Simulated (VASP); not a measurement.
# Na (Fm-3m) in VASP: further runs

Runs on Na. Level: PBE. Tasks: relaxation of cell and atoms.

Everything below comes from runs of VASP 6.6.1. Logs are shortened: lines on timing, memory, paths and dates and some standing lists are left out, and cuts for length are marked.

### Step 1. The cell of the first run

It takes space group Fm-3m (No. 225, cubic). Conventional cell: a = 4.553 Å, b = 4.553 Å, c = 4.553 Å, α = 90.00°, β = 90.00°, γ = 90.00°. Within 4.2 Å of Na (site symmetry m-3m) lie 12 Na at 3.22 Å.

This isn't the form of Na at room conditions, which is bcc.

### Step 2. Relaxation of cell and atoms, PBE

INCAR

```
PREC = Accurate
ENCUT = 500
EDIFF = 1E-7
ISMEAR = 0
SIGMA = 0.1
LREAL = False
LASPH = True
NELM = 120
ALGO = Normal
ISIF = 3
LWAVE = False
LCHARG = False
GGA = PE
IBRION = 2
NSW = 80
EDIFFG = -0.05
GGA_COMPAT = False
NELMIN = 4
```

KPOINTS

```
Automatic mesh
0
Gamma
  8 8 8
```

POSCAR

```
Na
1.0
    0.0000000000      2.2762699761      2.2762699761
    2.2762699761      0.0000000000      2.2762699761
    2.2762699761      2.2762699761      0.0000000000
Na
1
Direct
    0.0000000000      0.0000000000      0.0000000000
```

Potentials or basis: VASP PAW PBE potentials, release 64 (Na_pv).

Run with:

```bash
$ cat potpaw_PBE.64/Na_pv/POTCAR > POTCAR
$ mpirun -np 1 vasp_std > vasp.out
```

OUTCAR:

```text
PREC = Accurate
   ENCUT = 500
   EDIFF = 1E-7
   ISMEAR = 0
   LREAL = False
   LASPH = True
   NELM = 120
   ISIF = 3
   GGA = PE
   IBRION = 2
   NSW = 80
   EDIFFG = -0.05
   NELMIN = 4

 ion  position               nearest neighbor table
   1  0.000  0.000  0.000-

  LATTYP: Found a face centered cubic cell.
 ALAT       =     4.5525399522

  Lattice vectors:

 A1 = (   0.0000000000,   2.2762699761,   2.2762699761)
 A2 = (   2.2762699761,   0.0000000000,   2.2762699761)
 A3 = (   2.2762699761,   2.2762699761,   0.0000000000)

Analysis of symmetry for initial positions (statically):
=====================================================================
 Subroutine PRICEL returns:
 Original cell was already a primitive cell.

 Routine SETGRP: Setting up the symmetry group for a
 face centered cubic supercell.

 Subroutine GETGRP returns: Found 48 space group operations
 (whereof 48 operations were pure point group operations)
 out of a pool of 48 trial point group operations.

The static configuration has the point symmetry O_h .

Analysis of symmetry for dynamics (positions and initial velocities):
=====================================================================
 Subroutine PRICEL returns:
 Original cell was already a primitive cell.

 Routine SETGRP: Setting up the symmetry group for a
 face centered cubic supercell.

 Subroutine GETGRP returns: Found 48 space group operations
 (whereof 48 operations were pure point group operations)
 out of a pool of 48 trial point group operations.

The dynamic configuration has the point symmetry O_h .

 Subroutine INISYM returns: Found 48 space group operations
 (whereof 48 operations are pure point group operations),
 and found     1 'primitive' translations

----------------------------------------------------------------------------------------

                                     Primitive cell

  volume of cell :      23.5886

  direct lattice vectors                    reciprocal lattice vectors
     0.000000000  2.276269976  2.276269976    -0.219657600  0.219657600  0.219657600
     2.276269976  0.000000000  2.276269976     0.219657600 -0.219657600  0.219657600
     2.276269976  2.276269976  0.000000000     0.219657600  0.219657600 -0.219657600

  length of vectors
     3.219131872  3.219131872  3.219131872     0.380458124  0.380458124  0.380458124

  position of ions in fractional coordinates (direct lattice)
     0.000000000  0.000000000  0.000000000

  ion indices of the primitive-cell ions
   primitive index   ion index
                 1           1

----------------------------------------------------------------------------------------

 KPOINTS: Automatic mesh

Automatic generation of k-mesh.
 Grid dimensions read from file:
 generate k-points for:    8    8    8

 Generating k-lattice:

  Cartesian coordinates                     Fractional coordinates (reciprocal lattice)
    -0.027457200  0.027457200  0.027457200     0.125000000  0.000000000  0.000000000
     0.027457200 -0.027457200  0.027457200     0.000000000  0.125000000  0.000000000
     0.027457200  0.027457200 -0.027457200     0.000000000  0.000000000  0.125000000

  Length of vectors
     0.047557265  0.047557265  0.047557265

  Shift w.r.t. Gamma in fractional coordinates (k-lattice)
     0.000000000  0.000000000  0.000000000

 Subroutine IBZKPT returns following result:
 ===========================================

 Found     29 irreducible k-points:

 Following reciprocal coordinates:
            Coordinates               Weight
  0.000000  0.000000  0.000000      1.000000
  0.125000  0.000000  0.000000      8.000000
  0.250000  0.000000  0.000000      8.000000
  0.375000  0.000000  0.000000      8.000000
  0.500000  0.000000  0.000000      4.000000
  0.125000  0.125000  0.000000      6.000000
[... 16 lines left out ...]
  0.500000  0.250000  0.125000     48.000000
 -0.375000  0.250000  0.125000     24.000000
 [... further k-points ...]
   k-points           NKPTS =     29   k-points in BZ     NKDIM =     29   number of bands    NBANDS=      7
   number of dos      NEDOS =    301   number of ions     NIONS =      1
   total plane-waves  NPLWV =  13824
   dimension x,y,z NGX =    24 NGY =   24 NGZ =   24
   dimension x,y,z NGXF=    48 NGYF=   48 NGZF=   48
   ions per type =               1
   NGX,Y,Z   is equivalent  to a cutoff of  12.39, 12.39, 12.39 a.u.
   NGXF,Y,Z  is equivalent  to a cutoff of  24.79, 24.79, 24.79 a.u.
 SYSTEM =  unknown system
   PREC   = accura    normal or accurate (medium, high low for compatibility)
   ISTART =      0    job   : 0-new  1-cont  2-samecut
   ICHARG =      2    charge: 1-file 2-atom 10-const
   ISPIN  =      1    spin polarized calculation?
   LNONCOLLINEAR =      F non collinear calculations
   LSORBIT =      F    spin-orbit coupling
   LASPH  =      T    aspherical Exc in radial PAW
   ENCUT  =  500.0 eV  36.75 Ry    6.06 a.u.   5.87  5.87  5.87*2*pi/ulx,y,z
   NELM   =    120;   NELMIN=  4; NELMDL= -5     # of ELM steps
   EDIFF  = 0.1E-06   stopping-criterion for ELM
   LREAL  =      F    real-space projection
   EDIFFG = -.5E-01   stopping-criterion for IOM
   NSW    =     80    number of steps for IOM
   IBRION =      2    ionic relax: 0-MD 1-quasi-New 2-CG
   NFREE  =      1    steps in history (QN), initial steepest desc. (CG)
   ISIF   =      3    stress and relaxation
   ISYM   =      2    0-nonsym 1-usesym 2-fastsym
   POTIM  = 0.5000    time-step for ionic-motion
   TEBEG  =    0.0;   TEEND  =   0.0 temperature during run
   PSTRESS=    0.0 pullay stress
   NELECT =       7.0000    total number of electrons
   NUPDOWN=      -1.0000    fix difference up-down
   EMIN   =  10.00;   EMAX   =-10.00  energy-range for DOS
   EFERMI =   0.00;   METHOD = LEGACY
   ISMEAR =     0;   SIGMA  =   0.10  broadening in eV -4-tet -1-fermi 0-gaus
   EFERMI_NEDOS =   21; number of points for ismear=-14 and -15
   IALGO  =     38    algorithm
   IMIX   =      4    mixing-type and parameters
     AMIX     =   0.40;   BMIX     =  1.00
     AMIX_MAG =   1.60;   BMIX_MAG =  1.00
  volume/ion in A,a.u.               =      23.59       159.18
  Fermi-wavevector in a.u.,A,eV,Ry     =   1.091961  2.063507 16.223295  1.192379
  Thomas-Fermi vector in A             =   2.228217
   LORBIT       =      0    0 simple, 1 ext, 2 COOP (PROOUT), +10 PAW based schemes
   GGA     = PE    functional components
   LHFCALC =     F    Hartree Fock is set to
   AEXX    =    0.0000 exact exchange contribution
   IVDW    =     0    specifies the selected vdW correction
   LEPSILON=     F    determine dielectric tensor
   LRPA    =     F    only Hartree local field effects (RPA)
 conjugate gradient relaxation of ions
 non-spin polarized calculation
 Gauss-broadening in eV      SIGMA  =   0.10
  energy-cutoff  :      500.00
  volume of cell :       23.59
 maximum number of plane-waves:       610
   NGX = 11   NGY = 11   NGZ = 11

--------------------------------------- Ionic step        1  -------------------------------------------

 number of electron       6.9999993 magnetization

 Free energy of the ion-electron system (eV)
  ---------------------------------------------------
  ext. energy  EPLUGINS =         0.00000000
  ---------------------------------------------------
  free energy    TOTEN  =        -1.07300011 eV

  energy without entropy =       -1.07148532  energy(sigma->0) =       -1.07224271

------------------------ aborting loop because EDIFF is reached ----------------------------------------

  FORCE on cell =-STRESS in cart. coord.  units (eV):
  Direction    XX          YY          ZZ          XY          YZ          ZX
  --------------------------------------------------------------------------------------
  -------------------------------------------------------------------------------------
  Total        1.1739649      1.1739649      1.1739649     -0.0000000     -0.0000000      0.0000000
  in kB       79.7378271     79.7378271     79.7378271     -0.0000000     -0.0000000      0.0000000
  external PRESSURE =      79.7378271 kB  Pullay stress =       0.0000000 kB
[... 90 lines left out ...]
  energy  without entropy=       -1.2904024139  energy(sigma->0) =       -1.29118820

--------------------------------------- Ionic step        4  -------------------------------------------

 number of electron       6.9999986 magnetization

 Free energy of the ion-electron system (eV)
  ---------------------------------------------------
  ext. energy  EPLUGINS =         0.00000000
  ---------------------------------------------------
  free energy    TOTEN  =        -1.29801669 eV

  energy without entropy =       -1.29643092  energy(sigma->0) =       -1.29722381

 E-fermi :   0.3015     XC(G=0):  -6.6193

 val. band max:        0.2101556027   @ k =   0.3750   0.3750   0.0000
 cond. band min:       0.5443545557   @ k =   0.5000   0.3750   0.1250
 fundamental gap:      0.3341989529
 Fermi energy:         0.3014950968

 k-point     1 :       0.0000    0.0000    0.0000
  band No.  band energies     occupation
      1     -24.4005      2.00000
      2     -24.4005      2.00000
      3     -24.4005      2.00000
      4      -2.9159      2.00000
      5      11.8217      0.00000
      6      11.8217      0.00000
      7      11.8217      0.00000
[... 221 lines left out ...]
 k-point    24 :      -0.3750    0.2500    0.1250
  band No.  band energies     occupation
      1     -24.4359      2.00000
      2     -24.4167      2.00000
      3     -24.4094      2.00000
      4       1.6471      0.00000
      5       2.1461      0.00000
      6       6.7761      0.00000
      7       7.8377      0.00000

 [... further k-points ...]

------------------------ aborting loop because EDIFF is reached ----------------------------------------

  FORCE on cell =-STRESS in cart. coord.  units (eV):
  Direction    XX          YY          ZZ          XY          YZ          ZX
  --------------------------------------------------------------------------------------
  -------------------------------------------------------------------------------------
  Total        0.0410290      0.0410290      0.0410290     -0.0000000     -0.0000000     -0.0000000
  in kB        1.8534384      1.8534384      1.8534384     -0.0000000     -0.0000000     -0.0000000
  external PRESSURE =       1.8534384 kB  Pullay stress =       0.0000000 kB
[... 16 lines left out ...]
  FREE ENERGIE OF THE ION-ELECTRON SYSTEM (eV)
  ---------------------------------------------------
  free  energy   TOTEN  =        -1.2980166874 eV

  energy  without entropy=       -1.2964309234  energy(sigma->0) =       -1.29722381

 reached required accuracy - stopping structural energy minimisation
```

Run time: 17 s. Hardware: 1 thread of Intel Xeon 8259CL, shared host; peak memory 0.13 GiB.

What came out:

```
Free energy                           : -1.2980 eV
Relaxed volume                        : 35.47 Å³/atom
Relaxed cell                          : a = 3.688 Å, b = 3.688 Å, c = 3.688 Å, α = 60.00°, β = 60.00°, γ = 60.00°
Space group after relaxing (to 0.1 Å) : Fm-3m (No. 225)
Energy gained by relaxing             : 225.0 meV/atom
Ionic steps                           : 4
Pressure after relaxing               : 0.2 GPa
Band gap on the k mesh                : zero (an odd number of electrons rules out a gap without spin polarisation)
```

Step by step:
| step | energy change (eV) | largest force (eV/Å) | pressure (GPa) | volume (Å³) |
| --- | --- | --- | --- | --- |
| 1 | 0.0000 | 0.0000 | 7.97 | 23.59 |
| 2 | -0.1488 | 0.0000 | 3.64 | 27.83 |
| 3 | -0.2190 | 0.0000 | 0.78 | 33.39 |
| 4 | -0.2250 | 0.0000 | 0.19 | 35.47 |

Final structure:
```
Na
1.0
     0.00000    2.60774    2.60774
     2.60774    0.00000    2.60774
     2.60774    2.60774    0.00000
Na
1
Direct
  0.00000 0.00000 0.00000
```

Caveat: the volume moved by over 15 % at a fixed basis, so the end points are rough.

### Step 3. Relaxation of cell and atoms, PBE

This run uses another cell than the first one, of 35.79 Å³/atom.

INCAR

```
SYSTEM = Na
  PREC = Accurate
  ENCUT = 600
  EDIFF = 1E-7
  ISMEAR = 0
  SIGMA = 0.1
  LREAL = .FALSE.
  LASPH = .TRUE.
  NELM = 80
  ALGO = Fast
  ISIF = 3
  LWAVE = .FALSE.
  LCHARG = .FALSE.
  GGA = PE
  IBRION = 2
  NSW = 80
  EDIFFG = -0.01
```

KPOINTS

```
regular mesh
0
G
  14 14 14
  0 0 0
```

POSCAR

```
Na
1.0
    0.0000000000      2.6156948750      2.6156948750
    2.6156948750      0.0000000000      2.6156948750
    2.6156948750      2.6156948750      0.0000000000
Na
1
Direct
    0.0000000000      0.0000000000      0.0000000000
```

Potentials or basis: VASP PAW PBE potentials, release 64 (Na_pv).

Run with:

```bash
$ cat potpaw_PBE.64/Na_pv/POTCAR > POTCAR
$ mpirun -np 1 vasp_std > vasp.out
```

Run time: 94 s. Hardware: 1 thread of AMD EPYC 7R13, shared host; peak memory 0.15 GiB.

It converged, with:

```yaml
Free_energy: -1.3141 eV
Relaxed_volume: 37.02 Å³/atom
Relaxed_cell: a = 3.741 Å, b = 3.741 Å, c = 3.741 Å, α = 60.00°, β = 60.00°, γ = 60.00°
Space_group_after_relaxing_to_0.1_Å: Fm-3m (No. 225)
Energy_gained_by_relaxing: 1.0 meV/atom
Ionic_steps: 3
Pressure_after_relaxing: 0.0 GPa
Band_gap_on_the_k_mesh: zero (an odd number of electrons rules out a gap without spin polarisation)
```

Step by step:
```csv
step,energy change (eV),largest force (eV/Å),pressure (GPa),volume (Å³)
1,0.0000,0.0000,0.26,35.79
2,-0.0005,0.0000,0.20,36.10
3,-0.0010,0.0000,0.00,37.02
```

Final structure:
```xyz
1
Lattice="0.0000 2.6452 2.6452 2.6452 0.0000 2.6452 2.6452 2.6452 0.0000" Properties=species:S:1:pos:R:3 pbc="T T T"
Na    0.0000    0.0000    0.0000
```

Levels at points of the mesh, in eV from the Fermi level:
```tsv
k point	band 2	band 3	band 4	band 5	band 6	band 7
(0.00, 0.00, 0.00)	-24.89	-24.89	-3.27	11.11	11.11	11.11
(0.50, 0.00, 0.00)	-24.89	-24.89	0.56	0.97	10.15	10.15
(0.50, 0.50, 0.00)	-24.90	-24.90	1.78	2.33	6.28	7.16
```
